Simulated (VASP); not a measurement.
The system is InP.

```xyz
4
Lattice="-0.0582 -2.7168 -2.7996 -2.8062 -0.0046 -2.8532 2.7304 2.8018 -5.6260" Properties=species:S:1:pos:R:3 pbc="T T T"
In   -2.7780   -2.6656   -5.6102
In   -0.0994    0.0220   -5.6747
P    -0.0395    0.0272   -2.8385
P    -0.1482    0.0155   -8.4475
```

- Program: VASP 6.6.1
- Task: relaxation of cell and atoms
- Functional: PBE
- Potentials or basis: VASP PAW PBE potentials, release 64 (In_d, P)
- Cutoff: 600 eV
- k mesh: 6 × 6 × 6
- Occupations: gaussian, width 0.2 eV
- Spin: no spin polarisation

At the start: pressure 0.0 GPa; volume 21.39 Å³/atom.

Question: Where does the relaxation end?

Answer: Over 9 steps the energy falls by 15.8 meV/atom and the volume is 21.27 Å³/atom (-0.5 %); space group Fm-3m (No. 225, to 0.05 Å).

Step by step:
| step | energy change (eV) | largest force (eV/Å) | pressure (GPa) | volume (Å³) |
| --- | --- | --- | --- | --- |
| 1 | 0.0000 | 0.5139 | 0.03 | 85.57 |
| 2 | -0.0324 | 0.3503 | -0.24 | 85.61 |
| 3 | -0.0465 | 0.2251 | -0.36 | 85.63 |
| 4 | -0.0562 | 0.1668 | 0.18 | 84.92 |
| 5 | -0.0590 | 0.1100 | 0.73 | 84.26 |
| 6 | -0.0617 | 0.0418 | -0.32 | 85.44 |
| 7 | -0.0623 | 0.0537 | -0.03 | 85.09 |
| 8 | -0.0629 | 0.0325 | -0.03 | 85.09 |
| 9 | -0.0632 | 0.0110 | -0.04 | 85.10 |

Final structure:
```yaml
crystal:
  lattice:
    - [0.00030, -2.76149, -2.75997]
    - [-2.76411, 0.00058, -2.75922]
    - [2.79971, 2.79808, -5.55653]
  atoms:
    - { symbol: In, position: [0.99998, 0.99936, 0.00009] }
    - { symbol: In, position: [0.50022, 0.50024, 0.49992] }
    - { symbol: P, position: [0.24997, 0.24897, 0.24987] }
    - { symbol: P, position: [0.74983, 0.75143, 0.75013] }
```

Run time: the PBE cell relaxation behind this (4 atoms in its input) took 21 min (wall time) on one MPI rank of Intel Xeon Platinum 8488C (Sapphire Rapids). The command was `mpirun -np 1 vasp_std > vasp.out`. The host was shared with other jobs, which can slow a run.
